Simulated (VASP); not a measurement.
# AcTe (Fm-3m) in VASP: notebook, part 2 of 2

VASP 6.6.1. The steps go on from the part before.

### 4 Single point, PBEsol

This run uses another cell than the first one, of 35.88 Å³/atom.

File INCAR:

```
SYSTEM = AcTe
ALGO     = Normal         ! electronic algorithm
EDIFF    = 1E-6           ! SCF threshold, eV
ENCUT    = 520            ! plane-wave cutoff, eV
GGA      = PS             ! functional
ISIF     = 2              ! what is computed and relaxed
ISMEAR   = 0              ! smearing method
LASPH    = .TRUE.         ! aspherical terms in the spheres
LCHARG   = .FALSE.        ! write CHGCAR
LREAL    = .FALSE.        ! projectors in reciprocal space
LWAVE    = .FALSE.        ! write WAVECAR
NBANDS   = 16             ! bands
NELM     = 100            ! most SCF steps
PREC     = Accurate       ! precision mode
SIGMA    = 0.05           ! smearing width, eV
```

File KPOINTS:

```
k-points
0
G
  8 8 8
  0 0 0
```

File POSCAR:

```
AcTe
1.0
    0.0000000000      3.2981493231      3.2981493231
    3.2981493231      0.0000000000      3.2981493231
    3.2981493231      3.2981493231      0.0000000000
Ac Te
1 1
Direct
    0.5000000000      0.5000000000      0.5000000000
    0.0000000000      0.0000000000      0.0000000000
```

Potentials or basis: VASP PAW PBE potentials, release 64 (Ac, Te).

Command:

```console
> cat potpaw_PBE.64/Ac/POTCAR potpaw_PBE.64/Te/POTCAR > POTCAR
> mpirun -np 1 vasp_std > vasp.out
```

OUTCAR:

```text
SYSTEM = AcTe
   EDIFF = 1E-6
   ENCUT = 520
   GGA = PS
   ISIF = 2
   ISMEAR = 0
   LASPH = .TRUE.
   LREAL = .FALSE.
   NELM = 100
   PREC = Accurate

 ion  position               nearest neighbor table
   1  0.500  0.500  0.500-   2 3.30   2 3.30   2 3.30   2 3.30   2 3.30   2 3.30
   2  0.000  0.000  0.000-   1 3.30   1 3.30   1 3.30   1 3.30   1 3.30   1 3.30

  LATTYP: Found a face centered cubic cell.
 ALAT       =     6.5962986462

  Lattice vectors:

 A1 = (   0.0000000000,   3.2981493231,   3.2981493231)
 A2 = (   3.2981493231,   0.0000000000,   3.2981493231)
 A3 = (   3.2981493231,   3.2981493231,   0.0000000000)

Analysis of symmetry for initial positions (statically):
=====================================================================
 Subroutine PRICEL returns:
 Original cell was already a primitive cell.

 Routine SETGRP: Setting up the symmetry group for a
 face centered cubic supercell.

 Subroutine GETGRP returns: Found 48 space group operations
 (whereof 48 operations were pure point group operations)
 out of a pool of 48 trial point group operations.

[... 161 lines left out ...]

 E-fermi :   7.5142     XC(G=0):  -9.7172

 val. band max:        7.4945877236   @ k =   0.3750   0.1250   0.0000
 cond. band min:       7.5449278483   @ k =   0.1250   0.0000   0.0000
 fundamental gap:      0.0503401247
 Fermi energy:         7.5141825702

 k-point     1 :       0.0000    0.0000    0.0000
  band No.  band energies     occupation
      1     -28.5127      2.00000
      2      -8.2022      2.00000
      3      -8.2022      2.00000
      4      -8.2022      2.00000
      5      -4.9680      2.00000
      6       4.9446      2.00000
[... 433 lines left out ...]
      3      -8.3540      2.00000
      4      -8.2739      2.00000
      5      -3.9317      2.00000
      6       2.5973      2.00000
[... 8 lines left out ...]
     15      11.7155      0.00000
     16      11.8575      0.00000

 [... further k-points ...]

------------------------ aborting loop because EDIFF is reached ----------------------------------------

  FORCE on cell =-STRESS in cart. coord.  units (eV):
  Direction    XX          YY          ZZ          XY          YZ          ZX
  --------------------------------------------------------------------------------------
  -------------------------------------------------------------------------------------
  Total        0.0688611      0.0688611      0.0688611     -0.0000000      0.0000000      0.0000000
  in kB        1.5376019      1.5376019      1.5376019     -0.0000000      0.0000000      0.0000000
  external PRESSURE =       1.5376019 kB  Pullay stress =       0.0000000 kB

 VOLUME and BASIS-vectors are now :
 -----------------------------------------------------------------------------
  energy-cutoff  :      520.00
  volume of cell :       71.75
      direct lattice vectors                 reciprocal lattice vectors
     0.000000000  3.298149323  3.298149323    -0.151600171  0.151600171  0.151600171
     3.298149323  0.000000000  3.298149323     0.151600171 -0.151600171  0.151600171
     3.298149323  3.298149323  0.000000000     0.151600171  0.151600171 -0.151600171

 POSITION                                       TOTAL-FORCE (eV/Angst)
 -----------------------------------------------------------------------------------
      3.29815      3.29815      3.29815         0.000000      0.000000     -0.000000
      0.00000      0.00000      0.00000        -0.000000     -0.000000      0.000000
 -----------------------------------------------------------------------------------
    total drift:                                0.000000      0.000000      0.000000

  FREE ENERGIE OF THE ION-ELECTRON SYSTEM (eV)
  ---------------------------------------------------
  free  energy   TOTEN  =       -11.0425746559 eV

  energy  without entropy=      -11.0409751035  energy(sigma->0) =      -11.04177488
```

OSZICAR:

```text
N       E                     dE             d eps       ncg     rms          rms(c)
DAV:   1     0.124347402202E+03    0.12435E+03   -0.59612E+03   928   0.863E+02
DAV:   2     0.364344377029E+01   -0.12070E+03   -0.11440E+03   984   0.221E+02
DAV:   3    -0.101423688401E+02   -0.13786E+02   -0.13427E+02  1520   0.746E+01
DAV:   4    -0.110793438272E+02   -0.93697E+00   -0.93504E+00  1520   0.175E+01
DAV:   5    -0.111062422793E+02   -0.26898E-01   -0.26889E-01  1432   0.225E+00    0.129E+01
DAV:   6    -0.110539577557E+02    0.52285E-01   -0.10182E-01  1280   0.158E+00    0.798E+00
DAV:   7    -0.110441672495E+02    0.97905E-02   -0.94434E-02  1376   0.167E+00    0.378E-01
DAV:   8    -0.110424928748E+02    0.16744E-02   -0.17549E-02  1264   0.723E-01    0.940E-02
DAV:   9    -0.110425859074E+02   -0.93033E-04   -0.10505E-03  1408   0.200E-01    0.701E-02
DAV:  10    -0.110425770969E+02    0.88105E-05   -0.13370E-04  1216   0.645E-02    0.572E-02
DAV:  11    -0.110425753772E+02    0.17197E-05   -0.35288E-05  1648   0.376E-02    0.168E-02
DAV:  12    -0.110425746559E+02    0.72130E-06   -0.19516E-06  1232   0.852E-03
   1 F= -.11042575E+02 E0= -.11041775E+02  d E =-.159955E-02
```

stdout:

```text
POSCAR found type information on POSCAR AcTe
 POSCAR found :  2 types and       2 ions
 scaLAPACK will be used
 -----------------------------------------------------------------------------
|                                                                             |
|                                                                             |
|     You enforced a specific xc type in the INCAR file but a different       |
|     I HOPE YOU KNOW WHAT YOU ARE DOING!                                     |
|                                                                             |
 -----------------------------------------------------------------------------

 LDA part: xc-table for (Slater+PW92), standard interpolation
 POSCAR, INCAR and KPOINTS ok, starting setup
 FFT: planning ... GRIDC
 FFT: planning ... GRID_SOFT
 FFT: planning ... GRID
 WAVECAR not read
 entering main loop
```

Run time: 19 s. Hardware: 1 thread of Intel Xeon 6975P-C (Granite Rapids), shared host; peak memory 0.23 GiB.

Results:

```yaml
Free_energy: -11.0426 eV
Pressure: 0.2 GPa
Band_gap_on_the_k_mesh: zero (an odd number of electrons rules out a gap without spin polarisation)
```

Levels at points of the mesh, in eV from the Fermi level:
| k point | band 6 | band 7 | band 8 | band 9 | band 10 | band 11 |
| --- | --- | --- | --- | --- | --- | --- |
| (0.00, 0.00, 0.00) | -2.57 | -2.57 | -2.57 | 0.03 | 0.03 | 0.03 |
| (0.50, 0.00, 0.00) | -5.52 | -4.04 | -4.04 | 1.34 | 2.48 | 2.60 |
| (0.50, 0.50, 0.00) | -3.47 | -2.81 | -2.81 | -1.69 | 1.90 | 2.08 |

Caveat: the PAW data sets were made with another functional, which shifts forces and pressure a little; spin-orbit coupling is left out, which moves the levels of the heavy elements; an odd number of electrons without spin polarisation forces a metal; a magnetic or distorted state may lie lower.

### 5 Single point, PBEsol (35.95 Å³/atom)

This run uses another cell than the first one, of 35.95 Å³/atom.

File INCAR:

```
PREC = Accurate ; ENCUT = 520
EDIFF = 1E-7 ; ISMEAR = 0
SIGMA = 0.05 ; LREAL = F
LASPH = T ; NELM = 100
ALGO = Normal ; ISIF = 2
LWAVE = F ; LCHARG = F
GGA = PS ; NBANDS = 16
```

File KPOINTS:

```
regular mesh
0
Gamma
  8 8 8
```

File POSCAR:

```
AcTe
1.0
    0.0000000000      3.3004992300      3.3004992300
    3.3004992300      0.0000000000      3.3004992300
    3.3004992300      3.3004992300      0.0000000000
Ac Te
1 1
Direct
    0.5000000000      0.5000000000      0.5000000000
    0.0000000000      0.0000000000      0.0000000000
```

Command:

```console
> cat potpaw_PBE.64/Ac/POTCAR potpaw_PBE.64/Te/POTCAR > POTCAR
> mpirun -np 1 vasp_std > vasp.out
```

Wall time 21 s (1 thread of Intel Xeon 6975P-C (Granite Rapids), shared host); peak memory 0.22 GiB.

Results (log left out):

```
Free energy            : -11.0427 eV
Pressure               : 0.0 GPa
Band gap on the k mesh : zero (an odd number of electrons rules out a gap without spin polarisation)
```

Levels at points of the mesh, in eV from the Fermi level:
```
           k point  band 5  band 6  band 7  band 8  band 9  band 10  band 11  band 12
(0.00, 0.00, 0.00)  -12.48   -2.57   -2.57   -2.57    0.03     0.03     0.03     0.49
(0.50, 0.00, 0.00)  -11.14   -5.52   -4.03   -4.03    1.34     2.47     2.60     2.60
(0.50, 0.50, 0.00)  -12.12   -3.48   -2.81   -2.81   -1.68     1.89     2.08     3.57
```

Caveat: the PAW data sets were made with another functional, which shifts forces and pressure a little; spin-orbit coupling is left out, which moves the levels of the heavy elements; an odd number of electrons without spin polarisation forces a metal; a magnetic or distorted state may lie lower.

### 6 Overview

```tsv
cell	k mesh	gap on the mesh (eV)	pressure (GPa)
a = 5.052 Å, angles 60.0°, 2 atoms	6 × 6 × 6	none	-7.9
a = 4.668 Å, angles 60.0°, 2 atoms	8 × 8 × 8	none	0.0
a = 4.664 Å, angles 60.0°, 2 atoms	8 × 8 × 8	none	0.2
```

Alike in all rows: task single point; level PBEsol; potentials or basis VASP PAW PBE potentials, release 64 (Ac, Te); no spin polarisation; cutoff (eV) 520; smearing gaussian 0.05 eV.

Caveats: the PAW data sets were made with another functional, which shifts forces and pressure a little; spin-orbit coupling is left out, which moves the levels of the heavy elements; an odd number of electrons without spin polarisation forces a metal; a magnetic or distorted state may lie lower; the cell stands under tension (at least some runs).

Absolute energies hang on the potentials; compare differences alone.

The gap in the log of VASP goes by the Fermi energy; the results here count the filled bands.